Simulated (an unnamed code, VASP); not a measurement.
One calculation of ScAl3As4, two programs

```
Sc Al As
1.0
     5.87923    0.00000    0.00000
     0.00000    5.87923    0.00000
     0.00000    0.00000    5.87923
Sc Al As
1 3 4
Direct
  0.00000 0.00000 0.00000
  0.00000 0.00000 0.50000
  0.00000 0.50000 0.00000
  0.50000 0.00000 0.00000
  0.25987 0.25987 0.25987
  0.25987 0.74013 0.74013
  0.74013 0.25987 0.74013
  0.74013 0.74013 0.25987
```

Change from the starting cell: species swapped into the Li3VS4 type (P-43m, No. 215).

Alike in both runs: functional PBE; k mesh 3 × 3 × 3; occupations gaussian, width 0.2 eV; no spin polarisation.

The unnamed code relaxed the structure, and its values are those at the end. VASP's run is a single point on that final structure, the one shown.

|  | VASP | unnamed code |
| --- | --- | --- |
| version | VASP 6.6.1 | unnamed code |
| potentials or method | VASP PAW PBE potentials, release 64 (Sc_sv, Al, As) | scalar-relativistic, plane waves, PAW |
| plane-wave cutoff (eV) | 500 | 420 |
| valence electrons in the cell | 40 | 80 |

|  | VASP | unnamed code | unnamed code less VASP |
| --- | --- | --- | --- |
| gap on the k mesh at the Fermi level (eV) | 1.51 | 1.52 | +0.005 |
| least direct gap on the mesh (eV) | 1.62 | 1.62 | +0.001 |
| pressure (GPa) | -0.4 | -0.6 | -0.14 |
| rms of the force components (eV/Å) | 0.014 | 0.029 | +0.0142 |

VASP's potentials hold 40 valence electrons a cell and the unnamed code's 80, so a difference there can come from the potentials and not from the codes.

How long it took:

- unnamed code: 54 s of wall time on 1 thread of an Arm Neoverse N1, started by `dft run input.yaml --threads 1 --pin off --max-ram 2560MiB --backend cpu --events-out ev --progress --plain --runs-dir out`.

Each time is that of a single run on a host shared with other jobs, which can slow it. The unnamed code's time covers its whole relaxation, of 6 steps. The unnamed code was a development build. These times show the scale of the cost.
